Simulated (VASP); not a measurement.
# Zr (P6_3/mmc) in VASP: a series of runs

The runs below take Zr through relaxation of cell and atoms, with LDA.

Everything below comes from runs of VASP 6.6.1. Logs are shortened: lines on timing, memory, paths and dates and some standing lists are left out, and cuts for length are marked.

## 1. The cell of the first run

The structure is hexagonal, space group P6_3/mmc (No. 194). The conventional cell has a = 3.154 Å, b = 3.154 Å, c = 5.062 Å, α = 90.00°, β = 90.00°, γ = 120.00°. Within 4.1 Å of Zr (site symmetry -6m2) lie 12 Zr at 3.12 to 3.15 Å.

## 2. Relaxation of cell and atoms, LDA

INCAR reads:

```
SYSTEM = Zr
  PREC = Accurate
  ENCUT = 600
  EDIFF = 1E-6
  ISMEAR = -1
  SIGMA = 0.15
  LREAL = .FALSE.
  LASPH = .TRUE.
  NELM = 60
  ALGO = Fast
  ISIF = 3
  LWAVE = .FALSE.
  LCHARG = .FALSE.
  IBRION = 2
  NSW = 80
  EDIFFG = -0.001
```

KPOINTS reads:

```
regular mesh
0
G
  12 12 8
  0 0 0
```

POSCAR reads:

```
Zr
1.0
    3.1539378948      0.0000000028      0.0000000000
   -1.5769689499      2.7313903375      0.0000000000
    0.0000000000      0.0000000000      5.0620998332
Zr
2
Direct
    0.3333333333      0.6666666667      0.2500000000
    0.6666666667      0.3333333333      0.7500000000
```

Potentials or basis: VASP PAW LDA potentials, release 64 (Zr_sv).

Command:

```sh
$ cat potpaw_LDA.64/Zr_sv/POTCAR > POTCAR
$ mpirun -np 1 vasp_std > vasp.out
```

OUTCAR:

```text
SYSTEM = Zr
   PREC = Accurate
   ENCUT = 600
   EDIFF = 1E-6
   ISMEAR = -1
   LREAL = .FALSE.
   LASPH = .TRUE.
   NELM = 60
   ISIF = 3
   IBRION = 2
   NSW = 80
   EDIFFG = -0.001

 ion  position               nearest neighbor table
   1  0.333  0.667  0.250-   2 3.12   2 3.12   2 3.12   2 3.12   2 3.12   2 3.12
   2  0.667  0.333  0.750-   1 3.12   1 3.12   1 3.12   1 3.12   1 3.12   1 3.12

  LATTYP: Found a hexagonal cell.
 ALAT       =     3.1539378948
 C/A-ratio  =     1.6050093572

  Lattice vectors:

 A1 = (   3.1539378948,   0.0000000028,   0.0000000000)
 A2 = (  -1.5769689499,   2.7313903375,   0.0000000000)
 A3 = (   0.0000000000,   0.0000000000,   5.0620998332)

Analysis of symmetry for initial positions (statically):
=====================================================================
 Subroutine PRICEL returns:
 Original cell was already a primitive cell.

 Routine SETGRP: Setting up the symmetry group for a
 hexagonal supercell.

 Subroutine GETGRP returns: Found 24 space group operations
 (whereof 12 operations were pure point group operations)
 out of a pool of 24 trial point group operations.

The static configuration has the point symmetry D_3d.
 The point group associated with its full space group is D_6h.

Analysis of symmetry for dynamics (positions and initial velocities):
=====================================================================
 Subroutine PRICEL returns:
 Original cell was already a primitive cell.

 Routine SETGRP: Setting up the symmetry group for a
 hexagonal supercell.

 Subroutine GETGRP returns: Found 24 space group operations
 (whereof 12 operations were pure point group operations)
 out of a pool of 24 trial point group operations.

The dynamic configuration has the point symmetry D_3d.
 The point group associated with its full space group is D_6h.

 Subroutine INISYM returns: Found 24 space group operations
 (whereof 12 operations are pure point group operations),
 and found     1 'primitive' translations

----------------------------------------------------------------------------------------

                                     Primitive cell

  volume of cell :      43.6081

  direct lattice vectors                    reciprocal lattice vectors
     3.153937895  0.000000003  0.000000000     0.317063948  0.183056956  0.000000000
    -1.576968950  2.731390338  0.000000000    -0.000000000  0.366113911  0.000000000
     0.000000000  0.000000000  5.062099833     0.000000000  0.000000000  0.197546479

  length of vectors
     3.153937895  3.153937895  5.062099833     0.366113911  0.366113911  0.197546479

  position of ions in fractional coordinates (direct lattice)
     0.333333333  0.666666667  0.250000000
     0.666666667  0.333333333  0.750000000

  ion indices of the primitive-cell ions
   primitive index   ion index
                 1           1
                 2           2

----------------------------------------------------------------------------------------

 KPOINTS: regular mesh

Automatic generation of k-mesh.
 Grid dimensions read from file:
 generate k-points for:   12   12    8

 Generating k-lattice:

  Cartesian coordinates                     Fractional coordinates (reciprocal lattice)
     0.026421996  0.015254746  0.000000000     0.083333333  0.000000000  0.000000000
    -0.000000000  0.030509493  0.000000000     0.000000000  0.083333333  0.000000000
     0.000000000  0.000000000  0.024693310     0.000000000  0.000000000  0.125000000

  Length of vectors
     0.030509493  0.030509493  0.024693310

  Shift w.r.t. Gamma in fractional coordinates (k-lattice)
     0.000000000  0.000000000  0.000000000

 Subroutine IBZKPT returns following result:
 ===========================================

 Found     95 irreducible k-points:

 Following reciprocal coordinates:
            Coordinates               Weight
  0.000000  0.000000  0.000000      1.000000
  0.083333  0.000000  0.000000      6.000000
  0.166667  0.000000  0.000000      6.000000
  0.250000  0.000000  0.000000      6.000000
  0.333333  0.000000  0.000000      6.000000
  0.416667  0.000000  0.000000      6.000000
[... 16 lines left out ...]
  0.250000  0.000000  0.125000     12.000000
  0.333333  0.000000  0.125000     12.000000
 [... further k-points ...]
   k-points           NKPTS =     95   k-points in BZ     NKDIM =     95   number of bands    NBANDS=     16
   number of dos      NEDOS =    301   number of ions     NIONS =      2
   total plane-waves  NPLWV =  31360
   dimension x,y,z NGX =    28 NGY =   28 NGZ =   40
   dimension x,y,z NGXF=    56 NGYF=   56 NGZF=   80
   ions per type =               2
   NGX,Y,Z   is equivalent  to a cutoff of  14.76, 14.76, 13.14 a.u.
   NGXF,Y,Z  is equivalent  to a cutoff of  29.52, 29.52, 26.27 a.u.
 SYSTEM =  Zr
   PREC   = accura    normal or accurate (medium, high low for compatibility)
   ISTART =      0    job   : 0-new  1-cont  2-samecut
   ICHARG =      2    charge: 1-file 2-atom 10-const
   ISPIN  =      1    spin polarized calculation?
   LNONCOLLINEAR =      F non collinear calculations
   LSORBIT =      F    spin-orbit coupling
   LASPH  =      T    aspherical Exc in radial PAW
   ENCUT  =  600.0 eV  44.10 Ry    6.64 a.u.   6.30  6.30 10.11*2*pi/ulx,y,z
   NELM   =     60;   NELMIN=  2; NELMDL= -5     # of ELM steps
   EDIFF  = 0.1E-05   stopping-criterion for ELM
   LREAL  =      F    real-space projection
   EDIFFG = -.1E-02   stopping-criterion for IOM
   NSW    =     80    number of steps for IOM
   IBRION =      2    ionic relax: 0-MD 1-quasi-New 2-CG
   NFREE  =      1    steps in history (QN), initial steepest desc. (CG)
   ISIF   =      3    stress and relaxation
   ISYM   =      2    0-nonsym 1-usesym 2-fastsym
   POTIM  = 0.5000    time-step for ionic-motion
   TEBEG  =    0.0;   TEEND  =   0.0 temperature during run
   PSTRESS=    0.0 pullay stress
   NELECT =      24.0000    total number of electrons
   NUPDOWN=      -1.0000    fix difference up-down
   EMIN   =  10.00;   EMAX   =-10.00  energy-range for DOS
   EFERMI =   0.00;   METHOD = LEGACY
   ISMEAR =    -1;   SIGMA  =   0.15  broadening in eV -4-tet -1-fermi 0-gaus
   EFERMI_NEDOS =   21; number of points for ismear=-14 and -15
   IALGO  =     68    algorithm
   IMIX   =      4    mixing-type and parameters
     AMIX     =   0.40;   BMIX     =  1.00
     AMIX_MAG =   1.60;   BMIX_MAG =  1.00
  volume/ion in A,a.u.               =      21.80       147.14
  Fermi-wavevector in a.u.,A,eV,Ry     =   1.341599  2.535254 24.488959  1.799888
  Thomas-Fermi vector in A             =   2.469820
   LORBIT       =      0    0 simple, 1 ext, 2 COOP (PROOUT), +10 PAW based schemes
   GGA     = CA    functional components
   LHFCALC =     F    Hartree Fock is set to
   AEXX    =    0.0000 exact exchange contribution
   IVDW    =     0    specifies the selected vdW correction
   LEPSILON=     F    determine dielectric tensor
   LRPA    =     F    only Hartree local field effects (RPA)
 conjugate gradient relaxation of ions
 non-spin polarized calculation
 RMM-DIIS sequential band-by-band and
  energy-cutoff  :      600.00
  volume of cell :       43.61
 maximum number of plane-waves:      1470
 NGX is ok and might be reduce to    28

--------------------------------------- Ionic step        1  -------------------------------------------

 number of electron      24.0000000 magnetization

 Free energy of the ion-electron system (eV)
  ---------------------------------------------------
  ext. energy  EPLUGINS =         0.00000000
  ---------------------------------------------------
  free energy    TOTEN  =       -18.66109840 eV

  energy without entropy =      -18.49725107  energy(sigma->0) =      -18.57917473

------------------------ aborting loop because EDIFF is reached ----------------------------------------

  FORCE on cell =-STRESS in cart. coord.  units (eV):
  Direction    XX          YY          ZZ          XY          YZ          ZX
  --------------------------------------------------------------------------------------
  -------------------------------------------------------------------------------------
  Total        0.0011515      0.0011515      0.2895439     -0.0000000      0.0000000      0.0000000
  in kB        0.0423049      0.0423049     10.6379379     -0.0000000      0.0000000      0.0000000
  external PRESSURE =       3.5741826 kB  Pullay stress =       0.0000000 kB
[... 89 lines left out ...]
  FREE ENERGIE OF THE ION-ELECTRON SYSTEM (eV)
  ---------------------------------------------------
  free  energy   TOTEN  =       -18.6618502356 eV

  energy  without entropy=      -18.4959984294  energy(sigma->0) =      -18.57892433

[... ionic steps 4 to 17 ...]

--------------------------------------- Ionic step       18  -------------------------------------------

 number of electron      24.0000000 magnetization

------------------------ aborting loop because EDIFF is reached ----------------------------------------

  FORCE on cell =-STRESS in cart. coord.  units (eV):
  Direction    XX          YY          ZZ          XY          YZ          ZX
  --------------------------------------------------------------------------------------
  -------------------------------------------------------------------------------------
  Total        0.0002186      0.0002186      0.0028277     -0.0000000      0.0000000      0.0000000
  in kB        0.0080198      0.0080198      0.1037204     -0.0000000      0.0000000      0.0000000
  external PRESSURE =       0.0399200 kB  Pullay stress =       0.0000000 kB
[... 57 lines left out ...]
  energy  without entropy=      -18.4956006969  energy(sigma->0) =      -18.57900160

--------------------------------------- Ionic step       20  -------------------------------------------

 number of electron      24.0000000 magnetization

 Free energy of the ion-electron system (eV)
  ---------------------------------------------------
  ext. energy  EPLUGINS =         0.00000000
  ---------------------------------------------------
  free energy    TOTEN  =       -18.66240207 eV

  energy without entropy =      -18.49559597  energy(sigma->0) =      -18.57899902

 E-fermi :   9.4566     XC(G=0): -11.5867

 val. band max:        9.4550309075   @ k =   0.0833   0.0833   0.1250
 cond. band min:       9.4768590327   @ k =   0.0000   0.0000   0.5000
 fundamental gap:      0.0218281252
 Fermi energy:         9.4566362506

 k-point     1 :       0.0000    0.0000    0.0000
  band No.  band energies     occupation
      1     -38.9106      2.00000
      2     -38.7196      2.00000
      3     -17.6797      2.00000
      4     -16.6110      2.00000
      5     -16.6110      2.00000
      6     -16.4744      2.00000
[... 8 lines left out ...]
     15      11.1005      0.00003
     16      11.1005      0.00003
[... 420 lines left out ...]
  band No.  band energies     occupation
      1     -38.7750      2.00000
      2     -38.6730      2.00000
      3     -17.4070      2.00000
      4     -17.2204      2.00000
      5     -17.1371      2.00000
      6     -16.8060      2.00000
[... 8 lines left out ...]
     15      10.7340      0.00040
     16      13.1757      0.00000

 [... further k-points ...]

------------------------ aborting loop because EDIFF is reached ----------------------------------------

  FORCE on cell =-STRESS in cart. coord.  units (eV):
  Direction    XX          YY          ZZ          XY          YZ          ZX
  --------------------------------------------------------------------------------------
  -------------------------------------------------------------------------------------
  Total       -0.0012100     -0.0012100      0.0017247      0.0000000     -0.0000000      0.0000000
  in kB       -0.0443775     -0.0443775      0.0632547      0.0000000     -0.0000000      0.0000000
  external PRESSURE =      -0.0085001 kB  Pullay stress =       0.0000000 kB
[... 17 lines left out ...]
  FREE ENERGIE OF THE ION-ELECTRON SYSTEM (eV)
  ---------------------------------------------------
  free  energy   TOTEN  =       -18.6624020653 eV

  energy  without entropy=      -18.4955959726  energy(sigma->0) =      -18.57899902

 reached required accuracy - stopping structural energy minimisation
```

Run time: 4.8 min. Hardware: 1 thread of Intel Xeon 6975P-C (Granite Rapids), shared host; peak memory 0.21 GiB.

Results:

| Quantity | Value |
| --- | --- |
| Free energy | -18.6624 eV |
| Relaxed volume | 21.84 Å³/atom |
| Relaxed cell | a = 3.142 Å, b = 3.142 Å, c = 5.108 Å, α = 90.00°, β = 90.00°, γ = 120.00° |
| Space group after relaxing (to 0.1 Å) | P6_3/mmc (No. 194) |
| Energy gained by relaxing | 0.7 meV/atom |
| Ionic steps | 20 |
| Pressure after relaxing | 0.0 GPa |
| Band gap on the k mesh | zero (bands 12 and 13 overlap by 1.14 eV) |

Step by step:
| step | energy change (eV) | largest force (eV/Å) | pressure (GPa) | volume (Å³) |
| --- | --- | --- | --- | --- |
| 1 | 0.0000 | 0.0000 | 0.36 | 43.61 |
| 2 | -0.0007 | 0.0000 | -0.46 | 43.92 |
| 3 | -0.0008 | 0.0000 | -0.35 | 43.85 |
| 4 | -0.0013 | 0.0000 | -0.08 | 43.71 |
| 5 | -0.0013 | 0.0000 | -0.03 | 43.69 |
| 6 | -0.0013 | 0.0000 | -0.01 | 43.69 |
| 7 | -0.0013 | 0.0000 | -0.02 | 43.70 |
| 8 | -0.0013 | 0.0000 | -0.04 | 43.70 |
| 9 | -0.0013 | 0.0000 | 0.02 | 43.68 |
| 10 | -0.0013 | 0.0000 | 0.03 | 43.69 |
| 11 | -0.0013 | 0.0000 | -0.03 | 43.70 |
| 12 | -0.0013 | 0.0000 | -0.05 | 43.69 |
| 13 | -0.0013 | 0.0000 | -0.05 | 43.69 |
| 14 | -0.0013 | 0.0000 | -0.04 | 43.69 |
| 15 | -0.0013 | 0.0000 | -0.03 | 43.69 |
| 16 | -0.0013 | 0.0000 | -0.03 | 43.69 |
| 17 | -0.0013 | 0.0000 | 0.02 | 43.67 |
| 18 | -0.0013 | 0.0000 | 0.00 | 43.68 |
| 19 | -0.0013 | 0.0000 | 0.01 | 43.68 |
| 20 | -0.0013 | 0.0000 | 0.00 | 43.68 |

Final structure:
```cif
data_structure
_symmetry_space_group_name_H-M 'P 1'
_symmetry_Int_Tables_number 1
_cell_length_a 3.1424
_cell_length_b 3.1424
_cell_length_c 5.1082
_cell_angle_alpha 90.000
_cell_angle_beta 90.000
_cell_angle_gamma 120.000
_cell_volume 43.68
loop_
_atom_site_label
_atom_site_type_symbol
_atom_site_fract_x
_atom_site_fract_y
_atom_site_fract_z
_atom_site_occupancy
Zr1 Zr 0.33333 0.66667 0.25000 1
Zr2 Zr 0.66667 0.33333 0.75000 1
```

Levels at points of the mesh, in eV from the Fermi level:
| k point | band 9 | band 10 | band 11 | band 12 | band 13 | band 14 | band 15 | band 16 |
| --- | --- | --- | --- | --- | --- | --- | --- | --- |
| (0.00, 0.00, 0.00) | -5.67 | -3.15 | 0.90 | 0.94 | 0.94 | 1.42 | 1.64 | 1.64 |
| (0.50, 0.00, 0.00) | -2.74 | -2.53 | -2.30 | 0.13 | 0.68 | 0.80 | 1.53 | 5.46 |
| (0.00, 0.00, 0.50) | -3.93 | -3.93 | 0.02 | 0.02 | 0.87 | 0.87 | 0.87 | 0.87 |
| (0.50, 0.00, 0.50) | -3.00 | -3.00 | -1.19 | -1.19 | 2.02 | 2.02 | 2.46 | 2.46 |

## 3. Relaxation of cell and atoms, LDA

This run uses another cell than the first one, of 23.50 Å³/atom.

INCAR reads:

```
PREC = Accurate
ENCUT = 600
EDIFF = 1E-6
ISMEAR = 0
SIGMA = 0.1
LREAL = F
LASPH = T
NELM = 100
ALGO = Normal
ISIF = 3
LWAVE = F
LCHARG = F
GGA = CA
IBRION = 2
NSW = 100
EDIFFG = -0.002
```

KPOINTS reads:

```
Automatic mesh
0
Gamma
  12 12 8
```

POSCAR reads:

```
Zr
1.0
    3.2392314100      0.0000000000      0.0000000000
   -1.6196157100      2.8052566900      0.0000000000
    0.0000000000      0.0000000000      5.1722200000
Zr
2
Direct
    0.3333333300      0.6666666700      0.2500000000
    0.6666666700      0.3333333300      0.7500000000
```

Potentials or basis: VASP PAW LDA potentials, release 64 (Zr_sv).

Command:

```sh
$ cat potpaw_LDA.64/Zr_sv/POTCAR > POTCAR
$ mpirun -np 1 vasp_std > vasp.out
```

Wall time 2.8 min (1 thread of Intel Xeon 6975P-C (Granite Rapids), shared host); peak memory 0.21 GiB.

It converged, with:

```
Free energy                           : -18.5867 eV
Relaxed volume                        : 21.81 Å³/atom
Relaxed cell                          : a = 3.154 Å, b = 3.154 Å, c = 5.065 Å, α = 90.00°, β = 90.00°, γ = 120.00°
Space group after relaxing (to 0.1 Å) : P6_3/mmc (No. 194)
Energy gained by relaxing             : 37.5 meV/atom
Ionic steps                           : 10
Pressure after relaxing               : 0.0 GPa
Band gap on the k mesh                : zero (bands 12 and 13 overlap by 1.22 eV)
```

Step by step:
| step | energy change (eV) | largest force (eV/Å) | pressure (GPa) | volume (Å³) |
| --- | --- | --- | --- | --- |
| 1 | 0.0000 | 0.0000 | -6.78 | 47.00 |
| 2 | 0.0046 | 0.0000 | 8.59 | 40.55 |
| 3 | -0.0746 | 0.0000 | -0.10 | 43.70 |
| 4 | -0.0747 | 0.0000 | 0.04 | 43.63 |
| 5 | -0.0748 | 0.0000 | 0.03 | 43.63 |
| 6 | -0.0749 | 0.0000 | 0.03 | 43.62 |
| 7 | -0.0749 | 0.0000 | 0.03 | 43.62 |
| 8 | -0.0749 | 0.0000 | -0.04 | 43.65 |
| 9 | -0.0749 | 0.0000 | -0.05 | 43.64 |
| 10 | -0.0749 | 0.0000 | -0.01 | 43.63 |

Final structure:
```
Zr
1.0
     3.15366    0.00000    0.00000
    -1.57683    2.73115    0.00000
     0.00000    0.00000    5.06525
Zr
2
Direct
  0.33333 0.66667 0.25000
  0.66667 0.33333 0.75000
```

Levels at points of the mesh, in eV from the Fermi level:
| k point | band 9 | band 10 | band 11 | band 12 | band 13 | band 14 | band 15 | band 16 |
| --- | --- | --- | --- | --- | --- | --- | --- | --- |
| (0.00, 0.00, 0.00) | -5.74 | -3.22 | 0.85 | 0.85 | 0.93 | 1.45 | 1.59 | 1.59 |
| (0.50, 0.00, 0.00) | -2.81 | -2.60 | -2.35 | 0.02 | 0.53 | 0.80 | 1.52 | 5.32 |
| (0.00, 0.00, 0.50) | -3.97 | -3.97 | 0.00 | 0.00 | 0.76 | 0.76 | 0.76 | 0.76 |
| (0.50, 0.00, 0.50) | -3.07 | -3.07 | -1.22 | -1.22 | 1.95 | 1.95 | 2.34 | 2.34 |

The gap in the log of VASP goes by the Fermi energy; the results here count the filled bands.